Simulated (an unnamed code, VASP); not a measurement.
# Two plane-wave programs on ZnS2

```
CELL_PARAMETERS angstrom
-2.35033 2.35033 2.48769
2.35033 -2.35033 2.48769
2.35033 2.35033 -2.48769
ATOMIC_POSITIONS crystal
Zn 0.50000 0.50000 0.00000
S 0.25000 0.75000 0.50000
S 0.75000 0.25000 0.50000
```

Alike in both runs: functional PBE; k mesh 14 × 14 × 14; occupations gaussian, width 0.1 eV; no spin polarisation.

The unnamed code relaxed the structure, and its values are those at the end. VASP's run is a single point on that final structure, the one shown.

```csv
,VASP,unnamed code
version,VASP 6.6.1,unnamed code
potentials or method,"VASP PAW PBE potentials, release 64 (Zn, S), cutoff 520 eV","scalar-relativistic, plane waves, PAW"
valence electrons in the cell,24,24
```

```tsv
	VASP	unnamed code	unnamed code less VASP
gap on the k mesh at the Fermi level (eV)	none	none	-
pressure (GPa)	0.0	0.0	-0.02
```

A gap of «none» marks a metal or a gap that the smearing closes.

Cost of the runs:

- unnamed code: 42 s of wall time on 1 thread of an Arm Neoverse V1, started by `dft run input.yaml --threads 1 --pin off --max-ram 2560MiB --backend cpu --events-out ev --progress --plain --runs-dir out`.

Each run was timed once on a shared host, so it is rough. The unnamed code's time covers its whole relaxation, of 3 steps. The unnamed code was a development build. These times show the scale of the cost.
